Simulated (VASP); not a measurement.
# TaS2 in VASP: single point with PBE+D4

Aim: the single point of TaS2 with PBE+D4.

Program: VASP 6.6.1. These are calculated values, not measurements. Logs are shortened: lines on timing, memory, paths and dates and some standing lists are left out, and cuts for length are marked.

## 1. The cell of the first run

The cell holds a slab with vacuum, 3 atoms: a = 3.259 Å, b = 3.259 Å, c = 21.320 Å, α = 90.00°, β = 90.00°, γ = 120.00°.

## 2. Single point, PBE+D4

INCAR

```
  PREC = Accurate
  ENCUT = 400
  EDIFF = 1E-6
  ISMEAR = 0
  SIGMA = 0.04
  LREAL = False
  LASPH = True
  NELM = 120
  ALGO = Normal
  ISIF = 2
  LWAVE = False
  LCHARG = False
  LDIPOL = True
  IDIPOL = 3
  DIPOL = 0.5 0.5 0.430
  GGA = PE
  IVDW = 13
  NBANDS = 18
  GGA_COMPAT = False
  NELMDL = -8
```

KPOINTS

```
regular mesh
0
Gamma
  12 12 1
```

POSCAR

```
TaS2
1.0
    3.2593666036      0.0000000000      0.0000000000
   -1.6296833018      2.8226942789      0.0000000000
    0.0000000000      0.0000000000     21.3200000000
S Ta
2 1
Direct
    0.6666666667      0.3333333333      0.3553284578
    0.6666666667      0.3333333333      0.5039094764
    0.3333333333      0.6666666667      0.4296891824
```

Potentials or basis: VASP PAW PBE potentials, release 64 (S, Ta_pv).

On the command line:

```sh
> cat potpaw_PBE.64/S/POTCAR potpaw_PBE.64/Ta_pv/POTCAR > POTCAR
> mpirun -np 1 vasp_std > vasp.out
```

OUTCAR:

```text
PREC = Accurate
   ENCUT = 400
   EDIFF = 1E-6
   ISMEAR = 0
   LREAL = False
   LASPH = True
   NELM = 120
   ISIF = 2
   GGA = PE
   IVDW = 13
   NELMDL = -8

 ion  position               nearest neighbor table
   1  0.667  0.333  0.355-   3 2.46   3 2.46   3 2.46
   2  0.667  0.333  0.504-   3 2.46   3 2.46   3 2.46
   3  0.333  0.667  0.430-   2 2.46   2 2.46   2 2.46   1 2.46   1 2.46   1 2.46

  LATTYP: Found a hexagonal cell.
 ALAT       =     3.2593666036
 C/A-ratio  =     6.5411482024

  Lattice vectors:

 A1 = (   3.2593666036,   0.0000000000,   0.0000000000)
 A2 = (  -1.6296833018,   2.8226942789,   0.0000000000)
 A3 = (   0.0000000000,   0.0000000000,  21.3200000000)

Analysis of symmetry for initial positions (statically):
=====================================================================
 Subroutine PRICEL returns:
 Original cell was already a primitive cell.

 Routine SETGRP: Setting up the symmetry group for a
 hexagonal supercell.

 Subroutine GETGRP returns: Found  6 space group operations
 (whereof  6 operations were pure point group operations)
 out of a pool of 24 trial point group operations.

The static configuration has the point symmetry C_3v.

Analysis of symmetry for dynamics (positions and initial velocities):
=====================================================================
 Subroutine PRICEL returns:
 Original cell was already a primitive cell.

 Routine SETGRP: Setting up the symmetry group for a
 hexagonal supercell.

 Subroutine GETGRP returns: Found  6 space group operations
 (whereof  6 operations were pure point group operations)
 out of a pool of 24 trial point group operations.

The dynamic configuration has the point symmetry C_3v.

 Subroutine INISYM returns: Found  6 space group operations
 (whereof  6 operations are pure point group operations),
 and found     1 'primitive' translations

----------------------------------------------------------------------------------------

                                     Primitive cell

  volume of cell :     196.1482

  direct lattice vectors                    reciprocal lattice vectors
     3.259366604  0.000000000  0.000000000     0.306808077  0.177135726  0.000000000
    -1.629683302  2.822694279  0.000000000     0.000000000  0.354271452  0.000000000
     0.000000000  0.000000000 21.320000000     0.000000000  0.000000000  0.046904315

  length of vectors
     3.259366604  3.259366604 21.320000000     0.354271452  0.354271452  0.046904315
[... 84 lines left out ...]
   ISYM   =      2    0-nonsym 1-usesym 2-fastsym
   POTIM  = 0.5000    time-step for ionic-motion
   TEBEG  =    0.0;   TEEND  =   0.0 temperature during run
   PSTRESS=    0.0 pullay stress
   NELECT =      23.0000    total number of electrons
   NUPDOWN=      -1.0000    fix difference up-down
   EMIN   =  10.00;   EMAX   =-10.00  energy-range for DOS
   EFERMI =   0.00;   METHOD = LEGACY
   ISMEAR =     0;   SIGMA  =   0.04  broadening in eV -4-tet -1-fermi 0-gaus
   EFERMI_NEDOS =   21; number of points for ismear=-14 and -15
   IALGO  =     38    algorithm
   IMIX   =      4    mixing-type and parameters
     AMIX     =   0.40;   BMIX     =  1.00
     AMIX_MAG =   1.60;   BMIX_MAG =  1.00
  volume/ion in A,a.u.               =      65.38       441.22
  Fermi-wavevector in a.u.,A,eV,Ry     =   0.801289  1.514217  8.735819  0.642065
  Thomas-Fermi vector in A             =   1.908748
   LORBIT       =      0    0 simple, 1 ext, 2 COOP (PROOUT), +10 PAW based schemes
   GGA     = PE    functional components
   LHFCALC =     F    Hartree Fock is set to
   AEXX    =    0.0000 exact exchange contribution
   IVDW    =    13    specifies the selected vdW correction
   LEPSILON=     F    determine dielectric tensor
   LRPA    =     F    only Hartree local field effects (RPA)
 non-spin polarized calculation
 Gauss-broadening in eV      SIGMA  =   0.04
  energy-cutoff  :      400.00
  volume of cell :      196.15
 maximum number of plane-waves:      3597
 NGX is ok and might be reduce to    24
   NGX = 11   NGY = 11   NGZ = 69

 dipolmoment           0.000000      0.000000      0.000333 electrons x Angstroem

 number of electron      22.9999998 magnetization

 dipolmoment           0.000000      0.000000     -0.000363 electrons x Angstroem

 Free energy of the ion-electron system (eV)
  ---------------------------------------------------
  ext. energy  EPLUGINS =         0.00000000
  ---------------------------------------------------
  free energy    TOTEN  =       -23.15813533 eV

  energy without entropy =      -23.15647689  energy(sigma->0) =      -23.15730611

 E-fermi :  -2.7836     XC(G=0):  -3.5291

 val. band max:       -2.7977097600   @ k =   0.2500   0.0000   0.0000
 cond. band min:      -2.6634627961   @ k =   0.3333   0.1667   0.0000
 fundamental gap:      0.1342469639
 Fermi energy:        -2.7836332748

 k-point     1 :       0.0000    0.0000    0.0000
  band No.  band energies     occupation
      1     -37.1572      2.00000
      2     -36.9972      2.00000
      3     -36.9972      2.00000
      4     -16.9048      2.00000
      5     -15.3507      2.00000
      6      -8.5120      2.00000
[... 376 lines left out ...]
      5     -14.6185      2.00000
      6      -7.8373      2.00000
[... 10 lines left out ...]
     17       4.3265      0.00000
     18       4.7493      0.00000

------------------------ aborting loop because EDIFF is reached ----------------------------------------

 vacuum level on the upper side and lower side of the slab       (xc-potential included)        -0.206        -0.199

  DFT-D4 for vdW energy calculation

  Edisp (eV):   -0.74660

  FORCE on cell =-STRESS in cart. coord.  units (eV):
  Direction    XX          YY          ZZ          XY          YZ          ZX
  --------------------------------------------------------------------------------------
  -------------------------------------------------------------------------------------
  Total       1.74540     1.74540    -0.03945     0.00000     0.00000     0.00000
  in kB      14.25676    14.25676    -0.32225     0.00000     0.00000     0.00000
  external pressure =        9.40 kB  Pullay stress =        0.00 kB

 VOLUME and BASIS-vectors are now :
 -----------------------------------------------------------------------------
  energy-cutoff  :      400.00
  volume of cell :      196.15
      direct lattice vectors                 reciprocal lattice vectors
     3.259366604  0.000000000  0.000000000     0.306808077  0.177135726  0.000000000
    -1.629683302  2.822694279  0.000000000     0.000000000  0.354271452  0.000000000
     0.000000000  0.000000000 21.320000000     0.000000000  0.000000000  0.046904315

 POSITION                                       TOTAL-FORCE (eV/Angst)
 -----------------------------------------------------------------------------------
      1.62968      0.94090      7.57560        -0.000000     -0.000000      0.025827
      1.62968      0.94090     10.74335        -0.000000      0.000000      0.011855
     -0.00000      1.88180      9.16097         0.000000     -0.000000     -0.037682
 -----------------------------------------------------------------------------------
    total drift:                               -0.000000      0.000000     -0.000701

  FREE ENERGIE OF THE ION-ELECTRON SYSTEM (eV)
  ---------------------------------------------------
  free  energy   TOTEN  =       -23.9047307840 eV

  energy  without entropy=      -23.9030723453  energy(sigma->0) =      -23.90390156

 vacuum level on the upper side and lower side of the slab         2.935         2.941
```

stdout:

```text
POSCAR found type information on POSCAR S Ta
 POSCAR found :  2 types and       3 ions
 scaLAPACK will be used
 LDA part: xc-table for (Slater+PW92), standard interpolation
 POSCAR, INCAR and KPOINTS ok, starting setup
 FFT: planning ... GRIDC
 FFT: planning ... GRID_SOFT
 FFT: planning ... GRID
 WAVECAR not read
 entering main loop
```

Run time: 54 s. Hardware: 1 thread of Intel Xeon (Emerald Rapids), shared host; peak memory 0.27 GiB.

Results:

```yaml
Free_energy: -23.9047 eV
Largest_force: 0.038 eV/Å
Band_gap_on_the_k_mesh: zero (an odd number of electrons rules out a gap without spin polarisation)
Dispersion_energy_per_atom: -0.249 eV
```

Forces on the atoms (eV/Å):
```
S    0.000  0.000  0.026
S    0.000  0.000  0.012
Ta   0.000  0.000 -0.038
```

Levels at points of the mesh, in eV from the Fermi level:
| k point | band 7 | band 8 | band 9 | band 10 | band 11 | band 12 | band 13 | band 14 | band 15 | band 16 |
| --- | --- | --- | --- | --- | --- | --- | --- | --- | --- | --- |
| (0.00, 0.00, 0.00) | -2.21 | -2.21 | -1.70 | -1.06 | -1.06 | 0.88 | 3.50 | 3.50 | 3.51 | 3.51 |
| (0.50, 0.00, 0.00) | -4.52 | -3.83 | -2.79 | -1.67 | -1.01 | -0.27 | 4.02 | 4.34 | 4.60 | 5.46 |

Caveat: spin-orbit coupling is left out, which moves the levels of the heavy elements; an odd number of electrons without spin polarisation forces a metal; a magnetic or distorted state may lie lower.

The gap in the log of VASP goes by the Fermi energy; the results here count the filled bands.